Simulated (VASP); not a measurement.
A run of VASP 6.6.1:

File INCAR:

```
SYSTEM = Sr3Zn
ALGO = Fast
EDIFF = 1E-6
ENCUT = 520
GGA = PE
ISIF = 2
ISMEAR = -1
LASPH = .TRUE.
LCHARG = .FALSE.
LREAL = .FALSE.
LWAVE = .FALSE.
NBANDS = 29
NELM = 60
PREC = Accurate
SIGMA = 0.05
```

File KPOINTS:

```
k-points
0
G
  5 5 5
  0 0 0
```

File POSCAR:

```
Sr3Zn
1.0
    5.4799420000      0.0000000000      0.0000000000
    0.0000000000      5.4799420000      0.0000000000
    0.0000000000      0.0000000000      5.4799420000
Sr Zn
3 1
Direct
   -0.0065920000      0.5088100000      0.5004150000
    0.4944390000      0.4988390000     -0.0037750000
    0.4943060000     -0.0040140000      0.4952310000
   -0.0106380000     -0.0056960000      0.0076850000
```

Potentials or basis: VASP PAW PBE potentials, release 64 (Sr_sv, Zn).

Command:

```bash
$ cat potpaw_PBE.64/Sr_sv/POTCAR potpaw_PBE.64/Zn/POTCAR > POTCAR
$ mpirun -np 1 vasp_std > vasp.out
```

Hardware: 1 thread of Intel(R) Xeon(R) Platinum 8259CL CPU @ 2.50GHz (Skylake/Cascade Lake) (shared host).

Question: How long does it take, and how much memory?

Answer: Run time: 8.6 min on 1 thread of Intel(R) Xeon(R) Platinum 8259CL CPU @ 2.50GHz (Skylake/Cascade Lake), with other jobs on the host, peak memory 0.44 GiB. Counts: scf iterations 22, k points 63.
